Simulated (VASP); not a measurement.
# P (Fm-3m) in VASP: notebook

P is run at these levels: PBE; tasks: relaxation of cell and atoms.

All numbers are computed with VASP 6.6.1; they aren't measurements. Logs are shortened: lines on timing, memory, paths and dates and some standing lists are left out, and cuts for length are marked.

## (1) The cell of the first run

It takes space group Fm-3m (No. 225, cubic). Conventional cell: a = 3.288 Å, b = 3.288 Å, c = 3.288 Å, α = 90.00°, β = 90.00°, γ = 90.00°. Within 3.1 Å of P (site symmetry m-3m) lie 12 P at 2.33 Å.

This isn't the form of P at room conditions, which is orthorhombic.

## (2) Relaxation of cell and atoms, PBE, target pressure 120 GPa, at which the enthalpy is minimised

Contents of INCAR:

```
SYSTEM = P
PREC     = Accurate       ! precision mode
ENCUT    = 600            ! plane-wave cutoff, eV
EDIFF    = 1E-7           ! SCF threshold, eV
ISMEAR   = -1             ! smearing method
SIGMA    = 0.08           ! smearing width, eV
LREAL    = .False.        ! projectors in reciprocal space
LASPH    = .True.         ! aspherical terms in the spheres
NELM     = 80             ! most SCF steps
ALGO     = Normal         ! electronic algorithm
ISIF     = 3              ! what is computed and relaxed
LWAVE    = .False.        ! write WAVECAR
LCHARG   = .False.        ! write CHGCAR
GGA      = PE             ! functional
IBRION   = 2              ! ionic algorithm
NSW      = 60             ! ionic steps
EDIFFG   = -0.005         ! ionic threshold
PSTRESS  = 1200.0
```

Contents of KPOINTS:

```
Automatic mesh
0
Gamma
  20 20 20
  0 0 0
```

Contents of POSCAR:

```
P
1.0
    0.0000000000      1.6440328891      1.6440328891
    1.6440328891      0.0000000000      1.6440328891
    1.6440328891      1.6440328891      0.0000000000
P
1
Direct
    0.0000000000      0.0000000000      0.0000000000
```

Potentials or basis: VASP PAW PBE potentials, release 64 (P).

Command:

```console
cat potpaw_PBE.64/P/POTCAR > POTCAR
mpirun -np 1 vasp_std > vasp.out
```

OUTCAR:

```text
SYSTEM = P
   PREC = Accurate
   ENCUT = 600
   EDIFF = 1E-7
   ISMEAR = -1
   LREAL = .False.
   LASPH = .True.
   NELM = 80
   ISIF = 3
   GGA = PE
   IBRION = 2
   NSW = 60
   EDIFFG = -0.005
   PSTRESS = 1200.0

 ion  position               nearest neighbor table
   1  0.000  0.000  0.000-

  LATTYP: Found a face centered cubic cell.
 ALAT       =     3.2880657782

  Lattice vectors:

 A1 = (   0.0000000000,   1.6440328891,   1.6440328891)
 A2 = (   1.6440328891,   0.0000000000,   1.6440328891)
 A3 = (   1.6440328891,   1.6440328891,   0.0000000000)

Analysis of symmetry for initial positions (statically):
=====================================================================
 Subroutine PRICEL returns:
 Original cell was already a primitive cell.

 Routine SETGRP: Setting up the symmetry group for a
 face centered cubic supercell.

 Subroutine GETGRP returns: Found 48 space group operations
 (whereof 48 operations were pure point group operations)
 out of a pool of 48 trial point group operations.

The static configuration has the point symmetry O_h .

Analysis of symmetry for dynamics (positions and initial velocities):
=====================================================================
 Subroutine PRICEL returns:
 Original cell was already a primitive cell.

 Routine SETGRP: Setting up the symmetry group for a
 face centered cubic supercell.

 Subroutine GETGRP returns: Found 48 space group operations
 (whereof 48 operations were pure point group operations)
 out of a pool of 48 trial point group operations.

The dynamic configuration has the point symmetry O_h .

 Subroutine INISYM returns: Found 48 space group operations
 (whereof 48 operations are pure point group operations),
 and found     1 'primitive' translations

----------------------------------------------------------------------------------------

                                     Primitive cell

  volume of cell :       8.8871

  direct lattice vectors                    reciprocal lattice vectors
     0.000000000  1.644032889  1.644032889    -0.304130169  0.304130169  0.304130169
     1.644032889  0.000000000  1.644032889     0.304130169 -0.304130169  0.304130169
     1.644032889  1.644032889  0.000000000     0.304130169  0.304130169 -0.304130169

  length of vectors
     2.325013609  2.325013609  2.325013609     0.526768904  0.526768904  0.526768904

  position of ions in fractional coordinates (direct lattice)
     0.000000000  0.000000000  0.000000000

  ion indices of the primitive-cell ions
   primitive index   ion index
                 1           1

----------------------------------------------------------------------------------------

 KPOINTS: Automatic mesh

Automatic generation of k-mesh.
 Grid dimensions read from file:
 generate k-points for:   20   20   20

 Generating k-lattice:

  Cartesian coordinates                     Fractional coordinates (reciprocal lattice)
    -0.015206508  0.015206508  0.015206508     0.050000000  0.000000000  0.000000000
     0.015206508 -0.015206508  0.015206508     0.000000000  0.050000000  0.000000000
     0.015206508  0.015206508 -0.015206508     0.000000000  0.000000000  0.050000000

  Length of vectors
     0.026338445  0.026338445  0.026338445

  Shift w.r.t. Gamma in fractional coordinates (k-lattice)
     0.000000000  0.000000000  0.000000000

 Subroutine IBZKPT returns following result:
 ===========================================

 Found    256 irreducible k-points:

 Following reciprocal coordinates:
            Coordinates               Weight
  0.000000  0.000000  0.000000      1.000000
  0.050000  0.000000  0.000000      8.000000
  0.100000  0.000000  0.000000      8.000000
  0.150000  0.000000  0.000000      8.000000
  0.200000  0.000000  0.000000      8.000000
  0.250000  0.000000  0.000000      8.000000
[... 16 lines left out ...]
 -0.400000  0.050000  0.000000     24.000000
 -0.350000  0.050000  0.000000     24.000000
 [... further k-points ...]
   k-points           NKPTS =    256   k-points in BZ     NKDIM =    256   number of bands    NBANDS=      6
   number of dos      NEDOS =    301   number of ions     NIONS =      1
   total plane-waves  NPLWV =   8000
   dimension x,y,z NGX =    20 NGY =   20 NGZ =   20
   dimension x,y,z NGXF=    40 NGYF=   40 NGZF=   40
   ions per type =               1
   NGX,Y,Z   is equivalent  to a cutoff of  14.30, 14.30, 14.30 a.u.
   NGXF,Y,Z  is equivalent  to a cutoff of  28.60, 28.60, 28.60 a.u.
 SYSTEM =  P
   PREC   = accura    normal or accurate (medium, high low for compatibility)
   ISTART =      0    job   : 0-new  1-cont  2-samecut
   ICHARG =      2    charge: 1-file 2-atom 10-const
   ISPIN  =      1    spin polarized calculation?
   LNONCOLLINEAR =      F non collinear calculations
   LSORBIT =      F    spin-orbit coupling
   LASPH  =      T    aspherical Exc in radial PAW
   ENCUT  =  600.0 eV  44.10 Ry    6.64 a.u.   4.64  4.64  4.64*2*pi/ulx,y,z
   NELM   =     80;   NELMIN=  2; NELMDL= -5     # of ELM steps
   EDIFF  = 0.1E-06   stopping-criterion for ELM
   LREAL  =      F    real-space projection
   EDIFFG = -.5E-02   stopping-criterion for IOM
   NSW    =     60    number of steps for IOM
   IBRION =      2    ionic relax: 0-MD 1-quasi-New 2-CG
   NFREE  =      1    steps in history (QN), initial steepest desc. (CG)
   ISIF   =      3    stress and relaxation
   ISYM   =      2    0-nonsym 1-usesym 2-fastsym
   POTIM  = 0.5000    time-step for ionic-motion
   TEBEG  =    0.0;   TEEND  =   0.0 temperature during run
   PSTRESS= 1200.0 pullay stress
   NELECT =       5.0000    total number of electrons
   NUPDOWN=      -1.0000    fix difference up-down
   EMIN   =  10.00;   EMAX   =-10.00  energy-range for DOS
   EFERMI =   0.00;   METHOD = LEGACY
   ISMEAR =    -1;   SIGMA  =   0.08  broadening in eV -4-tet -1-fermi 0-gaus
   EFERMI_NEDOS =   21; number of points for ismear=-14 and -15
   IALGO  =     38    algorithm
   IMIX   =      4    mixing-type and parameters
     AMIX     =   0.40;   BMIX     =  1.00
     AMIX_MAG =   1.60;   BMIX_MAG =  1.00
  volume/ion in A,a.u.               =       8.89        59.97
  Fermi-wavevector in a.u.,A,eV,Ry     =   1.351484  2.553935 24.851174  1.826510
  Thomas-Fermi vector in A             =   2.478902
   LORBIT       =      0    0 simple, 1 ext, 2 COOP (PROOUT), +10 PAW based schemes
   GGA     = PE    functional components
   LHFCALC =     F    Hartree Fock is set to
   AEXX    =    0.0000 exact exchange contribution
   IVDW    =     0    specifies the selected vdW correction
   LEPSILON=     F    determine dielectric tensor
   LRPA    =     F    only Hartree local field effects (RPA)
 conjugate gradient relaxation of ions
 non-spin polarized calculation
  energy-cutoff  :      600.00
  volume of cell :        8.89
 maximum number of plane-waves:       307
   NGX =  9   NGY =  9   NGZ =  9

--------------------------------------- Ionic step        1  -------------------------------------------

 number of electron       4.9999999 magnetization

 Free energy of the ion-electron system (eV)
  ---------------------------------------------------
  ext. energy  EPLUGINS =         0.00000000
  ---------------------------------------------------
  free energy    TOTEN  =        -3.15064978 eV

  energy without entropy =       -3.14360929  energy(sigma->0) =       -3.14712954

------------------------ aborting loop because EDIFF is reached ----------------------------------------

  FORCE on cell =-STRESS in cart. coord.  units (eV):
  Direction    XX          YY          ZZ          XY          YZ          ZX
  --------------------------------------------------------------------------------------
  -------------------------------------------------------------------------------------
  Total        6.4561634      6.4561634      6.4561634     -0.0000000      0.0000000      0.0000000
  in kB     1163.9212483   1163.9212483   1163.9212483     -0.0000000      0.0000000      0.0000000
  external PRESSURE =     -36.0787517 kB  Pullay stress =    1200.0000000 kB
[... 59 lines left out ...]
  enthalpy is  TOTEN    =         3.5107472474 eV   P V=        6.4653531117

--------------------------------------- Ionic step        3  -------------------------------------------

 number of electron       4.9999999 magnetization

 Free energy of the ion-electron system (eV)
  ---------------------------------------------------
  ext. energy  EPLUGINS =         0.00000000
  ---------------------------------------------------
  free energy    TOTEN  =        -3.10006153 eV

  energy without entropy =       -3.09310261  energy(sigma->0) =       -3.09658207

 E-fermi :  18.5646     XC(G=0): -13.7828

 val. band max:       18.5565938071   @ k =   0.4500   0.4000   0.0000
 cond. band min:      18.5827374678   @ k =  -0.3500   0.2500   0.1000
 fundamental gap:      0.0261436607
 Fermi energy:        18.5646044817

 k-point     1 :       0.0000    0.0000    0.0000
  band No.  band energies     occupation
      1      -4.1896      2.00000
      2      31.0831      0.00000
      3      31.0831      0.00000
      4      31.0831      0.00000
      5      31.2915      0.00000
      6      31.2915      0.00000

 k-point     2 :       0.0500    0.0000    0.0000
  band No.  band energies     occupation
      1      -4.0899      2.00000
      2      28.6466      0.00000
      3      30.1543      0.00000
      4      30.1543      0.00000
      5      32.3532      0.00000
      6      32.3532      0.00000
[... 190 lines left out ...]
 k-point    24 :      -0.3500    0.0500    0.0000
  band No.  band energies     occupation
      1       1.2016      2.00000
      2      11.3693      2.00000
      3      25.4442      0.00000
      4      28.1710      0.00000
      5      30.3842      0.00000
      6      31.6527      0.00000

 [... further k-points ...]

------------------------ aborting loop because EDIFF is reached ----------------------------------------

  FORCE on cell =-STRESS in cart. coord.  units (eV):
  Direction    XX          YY          ZZ          XY          YZ          ZX
  --------------------------------------------------------------------------------------
  -------------------------------------------------------------------------------------
  Total        6.6037373      6.6037373      6.6037373      0.0000000     -0.0000000      0.0000000
  in kB     1199.7857690   1199.7857690   1199.7857690      0.0000000     -0.0000000      0.0000000
  external PRESSURE =      -0.2142310 kB  Pullay stress =    1200.0000000 kB
[... 16 lines left out ...]
  FREE ENERGIE OF THE ION-ELECTRON SYSTEM (eV)
  ---------------------------------------------------
  free  energy   TOTEN  =        -3.1000615286 eV

  energy  without entropy=       -3.0931026064  energy(sigma->0) =       -3.09658207

  enthalpy is  TOTEN    =         3.5048549210 eV   P V=        6.6049164496

 reached required accuracy - stopping structural energy minimisation
```

It took 31 s on 1 thread of Oxide Virtual Turin-like, shared host; peak memory 0.1 GiB.

What came out:

```
Free energy                                                : -3.1001 eV
Relaxed volume                                             : 8.82 Å³/atom
Relaxed cell                                               : a = 2.319 Å, b = 2.319 Å, c = 2.319 Å, α = 60.00°, β = 60.00°, γ = 60.00°
Space group after relaxing (to 0.1 Å)                      : Fm-3m (No. 225)
Energy change on relaxing (the run minimises the enthalpy) : +50.6 meV/atom
Ionic steps                                                : 3
Pressure after relaxing                                    : 120.0 GPa
Band gap on the k mesh                                     : zero (an odd number of electrons rules out a gap without spin polarisation)
```

Step by step:
```
step  energy change (eV)  largest force (eV/Å)  pressure (GPa)  volume (Å³)
   1              0.0000                0.0000          116.39         8.89
   2              0.1960                0.0000          130.32         8.63
   3              0.0506                0.0000          119.98         8.82
```

Final structure:
```yaml
crystal:
  lattice:
    - [0.00000, 1.63979, 1.63979]
    - [1.63979, 0.00000, 1.63979]
    - [1.63979, 1.63979, 0.00000]
  atoms:
    - { symbol: P, position: [0.00000, 0.00000, 0.00000] }
```

Levels at points of the mesh, in eV from the Fermi level:
```
           k point  band 1  band 2  band 3  band 4  band 5
(0.00, 0.00, 0.00)  -22.75   12.52   12.52   12.52   12.73
(0.50, 0.00, 0.00)  -13.02  -12.95    9.00    9.00   11.07
(0.50, 0.50, 0.00)  -10.72   -8.70    1.31    1.31    2.14
```

Caveat: the cell is relaxed towards a set pressure, so the run minimises the enthalpy, not the energy; an odd number of electrons without spin polarisation forces a metal; a magnetic or distorted state may lie lower.

[end of part 1 of 2]

The gap in the log of VASP goes by the Fermi energy; the results here count the filled bands.